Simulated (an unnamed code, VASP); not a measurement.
## Two plane-wave programs on LaBr

```xyz
4
Lattice="2.0999 1.2124 10.8089 -2.0999 1.2124 10.8089 0.0000 -2.4248 10.8089" Properties=species:S:1:pos:R:3 pbc="T T T"
La    0.0000    0.0000   28.5390
La    0.0000    0.0000    3.8877
Br    0.0000    0.0000   19.6969
Br    0.0000    0.0000   12.7299
```

Change from the starting cell: volume scaled by 1.05, no spin polarisation, PAW files.

Alike in both runs: task single point; functional LDA; k mesh 8 × 8 × 8; occupations fermi-dirac, width 0.05 eV; no spin polarisation.

|  | VASP | unnamed code |
| --- | --- | --- |
| version | VASP 6.6.1 | unnamed code |
| potentials or method | VASP PAW LDA potentials, release 64 (La, Br) | PAW with the unnamed code's default frozen-core files, scalar-relativistic |
| plane-wave cutoff (eV) | 520 | 420 |
| valence electrons in the cell | 36 | 36 |

The unnamed code gave:

- pressure (GPa): -3.9
- traceless stress, the component that is largest in VASP (GPa): 0.32
- rms of the force components (eV/Å): 0.265

What did VASP give for the same quantities?

Pressure (GPa): -3.9; traceless stress, the component that is largest in VASP (GPa): 0.30; rms of the force components (eV/Å): 0.266.

LDA's correlation is that of Perdew and Zunger in VASP and of Perdew and Wang (1992) in the unnamed code. Atom by atom the forces differ by 0.002 eV/Å (rms over components).

Neither program's run includes spin-orbit coupling.

Run times:

|  | VASP | unnamed code |
| --- | --- | --- |
| wall time | not given | 10 s |
| run on | 1 core | 2 threads |
| processor | Intel Xeon 6975P-C (Granite Rapids) | Arm Neoverse V1 |
| launch command | `mpirun -np 1 vasp_std > vasp.out` | `dft run input.yaml --threads 2 --pin off --max-ram 6144MiB --backend cpu --events-out ev --progress --plain --runs-dir out` |

Each time is that of a single run on a shared host, so it is rough. A time includes anything else that the run computed. The unnamed code was a development build. These times show the scale of the cost.
